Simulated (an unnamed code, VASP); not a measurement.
Al4N3: VASP beside the unnamed code

```xyz
7
Lattice="3.5516 -3.5516 0.0000 3.5516 3.5516 0.0000 0.0000 0.0000 19.0000" Properties=species:S:1:pos:R:3 pbc="T T T"
Al    3.5516   -1.7758    8.8921
Al    3.5516    1.7758    8.8921
Al    1.7758    0.0000   10.1079
Al    5.3273    0.0000   10.1079
N     3.5516   -1.7758    7.0542
N     1.7758    0.0000   11.9458
N     5.3273    0.0000   11.9458
```

Alike in both runs: task single point; functional PBE; k mesh 4 × 4 × 1; occupations gaussian, width 0.1 eV; collinear spin.

|  | VASP | unnamed code |
| --- | --- | --- |
| version | VASP 6.6.1 | unnamed code |
| potentials or method | VASP PAW PBE potentials, release 64 (Al, N), cutoff 520 eV | scalar-relativistic, plane waves, PAW |
| valence electrons in the cell | 27 | 27 |

The unnamed code gave:

| Property | Result |
| --- | --- |
| gap on the k mesh at the Fermi level (eV) | none |
| rms of the force components (eV/Å) | 0.097 |
| net moment per atom (μB) | 0.72 |
| size of the moment on the site where the two differ most (μB) | 1.16 |

Task: Which values does VASP return?

Result: gap on the k mesh at the Fermi level (eV): none; rms of the force components (eV/Å): 0.110; net moment per atom (μB): 0.72; size of the moment on the site where the two differ most (μB): 1.14.

Site moments also hang on the region over which each program counts them. Atom by atom the forces differ by 0.015 eV/Å (rms over components). A gap of «none» marks a metal or a gap that the smearing closes. The functional is the same, so the differences come from potentials, cutoffs and numerics. The unnamed code's warnings: slab cell height set.

Run times:

|  | VASP | unnamed code |
| --- | --- | --- |
| wall time | not given | 34 s |
| run on | 1 core | 1 thread |
| processor | Intel Xeon 6975P-C (Granite Rapids) | Arm Neoverse V1 |
| launch command | `mpirun -np 1 vasp_std > vasp.out` | `dft run input.yaml --threads 1 --pin off --max-ram 2048MiB --backend cpu --events-out ev --progress --plain --runs-dir out` |

Each time is that of a single run on a shared host, so it is rough. A time includes anything else that the run computed. The unnamed code was a development build. These times show the scale of the cost.
